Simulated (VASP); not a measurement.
Set up this calculation in VASP 6.6.1, as the native input.

| Item | Value |
| --- | --- |
| Task | relaxation of cell and atoms |
| Functional | PBE |
| Potentials or basis | VASP PAW PBE potentials, release 64 (Ba_sv, Ir_sv_GW) |
| Cutoff | 560 eV |
| k mesh | 12 × 12 × 12 |
| Occupations | gaussian, width 0.1 eV |
| Spin | no spin polarisation |
| Dipole correction | no |
| Further INCAR settings | ALGO = Normal; EDIFF = 1e-07; IBRION = 2; EDIFFG = -0.01; NSW = 100; ISIF = 3 |

The structure of BaIr3 lies in POSCAR:

```
BaIr3
1.0
    4.2383974027      0.0000000000      0.0000000000
    0.0000000000      4.2383974027      0.0000000000
    0.0000000000      0.0000000000      4.2383974027
Ba Ir
1 3
Direct
    0.0000000000      0.0000000000      0.0000000000
    0.0000000000      0.5000000000      0.5000000000
    0.5000000000      0.0000000000      0.5000000000
    0.5000000000      0.5000000000      0.0000000000
```

These files were run (other wordings do the same):

INCAR

```
ALGO     = Normal         # electronic algorithm
EDIFF    = 1E-7           # SCF threshold, eV
EDIFFG   = -0.01          # ionic threshold
ENCUT    = 560            # plane-wave cutoff, eV
GGA      = PE             # functional
GGA_COMPAT= False        
IBRION   = 2              # ionic algorithm
ISIF     = 3              # what is computed and relaxed
ISMEAR   = 0              # smearing method
LASPH    = True           # aspherical terms in the spheres
LCHARG   = False          # write CHGCAR
LREAL    = False          # projectors in reciprocal space
LWAVE    = False          # write WAVECAR
NELM     = 120            # most SCF steps
NELMIN   = 4            
NSW      = 100            # ionic steps
PREC     = Accurate       # precision mode
SIGMA    = 0.1            # smearing width, eV
```

KPOINTS

```
k-points
0
Gamma
  12 12 12
```

Potentials or basis: VASP PAW PBE potentials, release 64 (Ba_sv, Ir_sv_GW).

The run is started by

```console
$ cat potpaw_PBE.64/Ba_sv/POTCAR potpaw_PBE.64/Ir_sv_GW/POTCAR > POTCAR
$ mpirun -np 1 vasp_std > vasp.out
```

It gave:

```yaml
Relaxed_volume: 19.14 Å³/atom
Relaxed_cell: a = 4.246 Å, b = 4.246 Å, c = 4.246 Å, α = 90.00°, β = 90.00°, γ = 90.00°
Space_group_after_relaxing_to_0.1_Å: Pm-3m (No. 221)
Energy_gained_by_relaxing: 0.3 meV/atom
Ionic_steps: 3
Pressure_after_relaxing: 0.0 GPa
Band_gap_on_the_k_mesh: zero (an odd number of electrons rules out a gap without spin polarisation)
```

Caveat: spin-orbit coupling is left out, which moves the levels of the heavy elements.

Wall time 4.4 min on 1 thread of Intel(R) Xeon(R) 6975P-C (Granite Rapids), with other jobs on the host, peak memory 0.36 GiB.
